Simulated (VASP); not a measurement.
Set up this calculation in VASP 6.6.1, as the native input.

| Property | Result |
| --- | --- |
| Task | single point |
| Functional | PBE |
| Potentials or basis | VASP PAW PBE potentials, release 64 (Mg, O) |
| Cutoff | 600 eV |
| k mesh | 4 × 4 × 4 |
| Occupations | gaussian, width 0.2 eV |
| Spin | no spin polarisation |
| Dipole correction | no |
| Further INCAR settings | ALGO = Normal; EDIFF = 1e-06; NBANDS = 19 |

The structure of Mg2O lies in POSCAR:

```
Mg2O
1.0
   -2.6944655355      2.6944655355      2.8614484547
    2.6944655355     -2.6944655355      2.8614484547
    2.6944655355      2.6944655355     -2.8614484547
Mg O
4 2
Direct
    0.6931712068      0.1931712068      0.8863424135
    0.1931712068      0.3068287932      0.5000000000
    0.3068287932      0.8068287932      0.1136575865
    0.8068287932      0.6931712068      0.5000000000
    0.2500000000      0.2500000000      0.0000000000
    0.7500000000      0.7500000000      0.0000000000
```

The cell was generated, and may not be a known phase.

The input as run:

INCAR

```
SYSTEM = Mg2O
  PREC = Accurate
  ENCUT = 600
  EDIFF = 1E-6
  ISMEAR = 0
  SIGMA = 0.2
  LREAL = .False.
  LASPH = .True.
  NELM = 120
  ALGO = Normal
  ISIF = 2
  LWAVE = .False.
  LCHARG = .False.
  GGA = PE
  NBANDS = 19
  GGA_COMPAT = .False.
```

KPOINTS

```
regular mesh
0
Gamma
  4 4 4
  0 0 0
```

Potentials or basis: VASP PAW PBE potentials, release 64 (Mg, O).

Run with:

```sh
$ cat potpaw_PBE.64/Mg/POTCAR potpaw_PBE.64/O/POTCAR > POTCAR
$ mpirun -np 1 vasp_std > vasp.out
```

It gave:

The pressure is -0.4 GPa, the largest force is 0.008 eV/Å and the band gap on the k mesh is zero (bands 10 and 11 overlap by 1.35 eV).

Caveat: the k points lie up to 0.40 Å⁻¹ apart, too coarse for converged energies and pressures of a metal.

It took 30 s on 1 thread of Intel Xeon 8481C, with other jobs on the host, peak memory 0.24 GiB.
